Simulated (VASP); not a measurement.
Wanted: the native input for a VASP 6.6.1 run.

* Task: single point
* Functional: PBEsol
* Potentials or basis: VASP PAW PBE potentials, release 64 (Zr_sv, S)
* Cutoff: 520 eV
* k mesh: 16 × 16 × 16
* Occupations: gaussian, width 0.15 eV
* Spin: no spin polarisation
* Dipole correction: no
* Further INCAR settings: ALGO = Fast; EDIFF = 1e-06; NBANDS = 16

The structure of ZrS lies in POSCAR:

```
ZrS
1.0
    0.0000000000      2.5659375000      2.6250000000
    2.6840625000      0.0000000000      2.6250000000
    2.6840625000      2.5659375000      0.0000000000
Zr S
1 1
Direct
    0.0000000000      0.0000000000      0.0000000000
    0.5000000000      0.5000000000      0.5000000000
```

This cell differs from its parent crystal: strain +0.0225 x Voigt [1, -1, 0, 0, 0, 0].

One way to write it, as run:

INCAR

```
PREC = Accurate
ENCUT = 520
EDIFF = 1E-6
ISMEAR = 0
SIGMA = 0.15
LREAL = False
LASPH = True
NELM = 80
ALGO = Fast
ISIF = 2
LWAVE = False
LCHARG = False
GGA = PS
NBANDS = 16
```

KPOINTS

```
regular mesh
0
Gamma
  16 16 16
```

Potentials or basis: VASP PAW PBE potentials, release 64 (Zr_sv, S).

Run with:

```console
$ cat potpaw_PBE.64/Zr_sv/POTCAR potpaw_PBE.64/S/POTCAR > POTCAR
$ mpirun -np 1 vasp_std > vasp.out
```

It gave:

The pressure is -5.6 GPa and the band gap on the k mesh is zero (bands 9 and 10 overlap by 2.75 eV).

Caveat: the cell differs from its parent crystal (strain +0.0225 x Voigt [1, -1, 0, 0, 0, 0]); the stress differs along the axes, from -11 to 0 GPa; the PAW data sets were made with another functional, which shifts forces and pressure a little.

Wall time 7.7 min on 1 thread of Oxide Virtual Turin-like Processor (shared host), peak memory 0.41 GiB.
